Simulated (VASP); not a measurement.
Wanted: the native input for a VASP 6.6.1 run.

```
Task                   : single point
Functional             : RPBE
Potentials or basis    : VASP PAW PBE potentials, release 64 (Na_pv)
Cutoff                 : 520 eV
k mesh                 : 11 × 11 × 6
Occupations            : fermi-dirac, width 0.1 eV
Spin                   : no spin polarisation
Dipole correction      : no
Further INCAR settings : ALGO = Normal; EDIFF = 1e-06; NBANDS = 14
```

The structure of Na lies in POSCAR:

```
Na
1.0
    3.7192778343      0.0000000000      0.0000000000
   -1.8596389172      3.2209890883      0.0000000000
    0.0000000000      0.0000000000      6.0739005457
Na
2
Direct
    0.3333333333      0.6666666667      0.2500000000
    0.6666666667      0.3333333333      0.7500000000
```

This isn't the form of Na at room conditions, which is bcc.

The input as run:

INCAR

```
PREC = Accurate
ENCUT = 520
EDIFF = 1E-6
ISMEAR = -1
SIGMA = 0.1
LREAL = False
LASPH = True
NELM = 60
ALGO = Normal
ISIF = 2
LWAVE = False
LCHARG = False
GGA = RP
NBANDS = 14
```

KPOINTS

```
regular mesh
0
Gamma
  11 11 6
```

Potentials or basis: VASP PAW PBE potentials, release 64 (Na_pv).

Command:

```console
$ cat potpaw_PBE.64/Na_pv/POTCAR > POTCAR
$ mpirun -np 1 vasp_std > vasp.out
```

Results of the run:

The pressure is 0.7 GPa. The band gap on the k mesh is zero (bands 7 and 8 overlap by 4.05 eV).

Caveat: the PAW data sets were made with another functional, which shifts forces and pressure a little.

Run time: 33 s on 1 thread of Oxide Virtual Turin-like Processor (shared host), peak memory 0.17 GiB.
